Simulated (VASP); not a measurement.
A run of VASP 6.6.1 is set up as follows.

File INCAR:

```
  ALGO = Normal
  EDIFF = 1E-6
  ENCUT = 500
  GGA_COMPAT = False
  ISIF = 2
  ISMEAR = -1
  LASPH = True
  LCHARG = False
  LREAL = False
  LWAVE = False
  NBANDS = 25
  NELM = 120
  PREC = Accurate
  SIGMA = 0.1
```

The input KPOINTS:

```
k-points
0
Gamma
  5 5 5
```

File POSCAR:

```
Na3Ga
1.0
    0.0000000000      3.6700212545      3.6700212545
    3.6700212545      0.0000000000      3.6700212545
    3.6700212545      3.6700212545      0.0000000000
Na Ga
3 1
Direct
    0.2500000000      0.2500000000      0.2500000000
    0.7500000000      0.7500000000      0.7500000000
    0.5000000000      0.5000000000      0.5000000000
    0.0000000000      0.0000000000      0.0000000000
```

Potentials or basis: VASP PAW LDA potentials, release 64 (Na_pv, Ga_d).

Launch:

```console
$ cat potpaw_LDA.64/Na_pv/POTCAR potpaw_LDA.64/Ga_d/POTCAR > POTCAR
$ mpirun -np 1 vasp_std > vasp.out
```

(1) Predict the band gap on the k mesh.

(2) Predict the pressure.

Answers

(1) zero (bands 17 and 18 overlap by 1.61 eV).

(2) 0.0 GPa.

Timing: the LDA single point behind this (4 atoms in its input) took 16 s of wall time on one MPI rank of Intel Xeon 8481C. The host was shared with other jobs, which can slow a run.
